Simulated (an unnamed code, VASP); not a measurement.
# Two plane-wave programs on CdI2

```
CELL_PARAMETERS angstrom
4.24400 0.00000 0.00000
-2.12200 3.67541 0.00000
0.00000 0.00000 6.85900
ATOMIC_POSITIONS crystal
Cd 0.00000 0.00000 0.00000
I 0.33333 0.66667 0.25249
I 0.66667 0.33333 0.74751
```

Alike in both runs: functional PBE; k mesh 8 × 8 × 4; occupations fermi-dirac, width 0.02 eV; no spin polarisation.

The unnamed code relaxed the structure, and its values are those at the end. VASP's run is a single point on that final structure, the one shown.

|  | VASP | unnamed code |
| --- | --- | --- |
| version | VASP 6.6.1 | unnamed code |
| potentials or method | VASP PAW PBE potentials, release 64 (Cd, I) | plane-wave PAW, scalar-relativistic |
| plane-wave cutoff (eV) | 500 | 420 |
| valence electrons in the cell | 26 | 54 |

```tsv
	VASP	unnamed code	unnamed code less VASP
gap on the k mesh at the Fermi level (eV)	2.32	2.33	+0.007
pressure (GPa)	1.6	1.5	-0.10
rms of the force components (eV/Å)	0.009	0.001	-0.0073
```

With one functional, cell and mesh, what is left measures potentials, basis and numerics. VASP's potentials hold 26 valence electrons a cell and the unnamed code's 54, so a difference there can come from the potentials and not from the codes. The unnamed code's warnings: stress scf threshold loose.

Spin-orbit coupling is off throughout.

Run times:

|  | unnamed code | VASP |
| --- | --- | --- |
| wall time | 20 s | not given |
| run on | 1 thread | 1 core |
| processor | Intel Xeon Platinum 8375C (Ice Lake) | virtual AMD Turin |
| launch command | `dft run input.yaml --threads 1 --pin off --max-ram 3072MiB --backend cpu --events-out ev --progress --plain --runs-dir out` | `mpirun -np 1 vasp_std > vasp.out` |

Each run was timed once on a shared host, so it is rough. The unnamed code's time covers its whole relaxation, of 4 steps. The unnamed code was a development build. These times show the scale of the cost.
